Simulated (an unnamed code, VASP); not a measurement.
**HfO2: VASP beside the unnamed code**

The input POSCAR:

```
HfO2
1.0
    0.0000000000     -4.8382036357      0.0000000000
    0.0000000000      0.0000000000     -3.2203479143
   12.6764072713      0.0000000000      0.0000000000
Hf O
4 8
Direct
    1.0000000000      0.0000000000      0.0372128194
    1.0000000000      0.0000000000      0.4188827620
    0.5000000000      0.5000000000      0.6097177333
    0.5000000000      0.5000000000      0.2280477907
    0.1949191830      0.5000000000      0.4932775554
    0.1949191830      0.5000000000      0.1116076128
    0.6949191830      0.0000000000      0.5353229399
    0.6949191830      0.0000000000      0.1536529973
    0.3050808170      0.0000000000      0.6841125267
    0.3050808170      0.0000000000      0.3024425841
    0.8050808170      0.5000000000      0.7261579112
    0.8050808170      0.5000000000      0.3444879686
```

Contents of INCAR.step1:

```
ALGO = Normal
EDIFF = 1E-4
ENCUT = 520
GGA = PE
ISMEAR = 0
LASPH = T
LCHARG = F
LREAL = F
LWAVE = T
NBANDS = 56
NELM = 80
PREC = Accurate
SIGMA = 0.05
```

Contents of INCAR.step2:

```
ALGO = Normal
EDIFF = 1E-6
ENCUT = 520
ISIF = 2
ISMEAR = 0
ISTART = 1
LASPH = T
LCHARG = F
LMIXTAU = T
LREAL = F
LWAVE = F
METAGGA = R2SCAN
NBANDS = 56
NELM = 80
PREC = Accurate
SIGMA = 0.05
```

The input KPOINTS:

```
k-points
0
Gamma
  5 7 3
```

Input for the unnamed code:

```yaml
crystal:
  lattice:
    - [0.0, -4.8382036357, 0.0]
    - [0.0, 0.0, -3.2203479143]
    - [12.6764072713, 0.0, 0.0]
  atoms:
    - { symbol: Hf, position: [1.0, 0.0, 0.0372128194] }
    - { symbol: Hf, position: [1.0, 0.0, 0.418882762] }
    - { symbol: Hf, position: [0.5, 0.5, 0.6097177333] }
    - { symbol: Hf, position: [0.5, 0.5, 0.2280477907] }
    - { symbol: O, position: [0.194919183, 0.5, 0.4932775554] }
    - { symbol: O, position: [0.194919183, 0.5, 0.1116076128] }
    - { symbol: O, position: [0.694919183, 0.0, 0.5353229399] }
    - { symbol: O, position: [0.694919183, 0.0, 0.1536529973] }
    - { symbol: O, position: [0.305080817, 0.0, 0.6841125267] }
    - { symbol: O, position: [0.305080817, 0.0, 0.3024425841] }
    - { symbol: O, position: [0.805080817, 0.5, 0.7261579112] }
    - { symbol: O, position: [0.805080817, 0.5, 0.3444879686] }
basis:
  ecutwfc: 500
kpoints:
  mp_grid: { grid: [5, 7, 3] }
hamiltonian:
  xc: r2scan
scf:
  occupations: { method: gaussian, width: 0.05 }
output:
  forces: true
  stress: true
  eigenvalues: true
  write_density: true
  write_potential: true
  elf: true
  volumetric_format: npy
```

Alike in both runs: task single point; functional r2SCAN; k mesh 5 × 7 × 3; occupations gaussian, width 0.05 eV; no spin polarisation.

|  | VASP | unnamed code |
| --- | --- | --- |
| version | VASP 6.6.1 | unnamed code |
| potentials or method | VASP PAW PBE potentials, release 64 (Hf_pv, O) | scalar-relativistic, plane waves, PAW |
| plane-wave cutoff (eV) | 520 | 500 |
| valence electrons in the cell | 88 | 152 |

```tsv
	VASP	unnamed code	unnamed code less VASP
gap on the k mesh at the Fermi level (eV)	none	none	-
pressure (GPa)	-4.9	-2.9	+2.02
traceless stress, the component that is largest in VASP (GPa)	-1.87	-1.88	-0.014
rms of the force components (eV/Å)	1.308	1.315	+0.0069
```

VASP's potentials were made for PBE, not for r2SCAN. Atom by atom the forces differ by 0.059 eV/Å (rms over components). A gap of «none» marks a metal or a gap that the smearing closes. With one functional, cell and mesh, what is left measures potentials, basis and numerics. VASP's potentials hold 88 valence electrons a cell and the unnamed code's 152, so a difference there can come from the potentials and not from the codes.

Spin-orbit coupling is off throughout.

Run times:

- unnamed code: 144 s of wall time on 2 threads of an Arm Neoverse V1, started by `dft run input.yaml --threads 2 --pin off --max-ram 5120MiB --backend cpu --events-out ev --progress --plain --runs-dir out`.

Each time is that of a single run on a shared host, so it is rough. A run may also have computed things that aren't shown. The unnamed code was a development build. These times show the scale of the cost.
